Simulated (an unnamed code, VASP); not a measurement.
## Ge: VASP beside the unnamed code

INCAR

```
PREC = Accurate
ENCUT = 520
EDIFF = 1E-6
ISMEAR = -1
SIGMA = 0.1
LREAL = False
LASPH = True
NELM = 60
ALGO = Normal
ISIF = 2
LWAVE = False
LCHARG = False
NBANDS = 36
```

File KPOINTS:

```
regular mesh
0
Gamma
  14 14 4
```

The input POSCAR:

```
Ge
1.0
    3.0457275739      0.0000000000      0.0000000000
   -1.5228637869      2.6376774520      0.0000000000
    0.0000000000      0.0000000000      9.7075094233
Ge
4
Direct
    0.0000000000      0.0000000000      0.0000000000
    1.0000000000      0.0000000000      0.5000000000
    0.3333333333      0.6666666667      0.2500000000
    0.6666666667      0.3333333333      0.7500000000
```

Input for the unnamed code:

```yaml
crystal:
  lattice:
    - [3.0457275739, 0.0, 0.0]
    - [-1.5228637869, 2.637677452, 0.0]
    - [0.0, 0.0, 9.7075094233]
  atoms:
    - { symbol: Ge, position: [0.0, 0.0, 0.0] }
    - { symbol: Ge, position: [1.0, 0.0, 0.5] }
    - { symbol: Ge, position: [0.3333333333, 0.6666666667, 0.25] }
    - { symbol: Ge, position: [0.6666666667, 0.3333333333, 0.75] }
hamiltonian:
  xc: lda
  pseudopotentials:
    kind: paw
    paw:
      Ge: "pseudopotentials/Ge.paw"
basis:
  ecutwfc: 420
  fft_grid_basis: typed
kpoints:
  mp_grid: { grid: [14, 14, 4], shift: [0, 0, 0] }
magnetization:
  spin_polarized: false
scf:
  occupations: { method: fermi_dirac, width: 0.1 }
  lower_state_search: "off"
output:
  stress: true
  write_density: true
  write_potential: true
  elf: true
  volumetric_format: npy
```

Alike in both runs: task single point; functional LDA; k mesh 14 × 14 × 4; occupations fermi-dirac, width 0.1 eV; no spin polarisation.

|  | VASP | unnamed code |
| --- | --- | --- |
| version | VASP 6.6.1 | unnamed code |
| potentials or method | VASP PAW LDA potentials, release 64 (Ge_d) | plane waves (420 eV) with PAW, scalar-relativistic |
| plane-wave cutoff (eV) | 520 | 420 |
| valence electrons in the cell | 56 | 56 |

The unnamed code gave:

```
pressure (GPa)                                                : -4.7
traceless stress, the component that is largest in VASP (GPa) : 1.58
```

Question: Which values does VASP return?

Answer: Pressure (GPa): -4.8; traceless stress, the component that is largest in VASP (GPa): 1.58.

The unnamed code warns that its potentials were made for another functional, while VASP's fit it. LDA's correlation is that of Perdew and Zunger in VASP and of Perdew and Wang (1992) in the unnamed code.

Time and hardware:

- unnamed code: 6.6 s of wall time on 2 threads of an Arm Neoverse V1.

Each time is that of a single run on a shared host, so it is rough. A time includes anything else that the run computed. The unnamed code was a development build. These times show the scale of the cost.
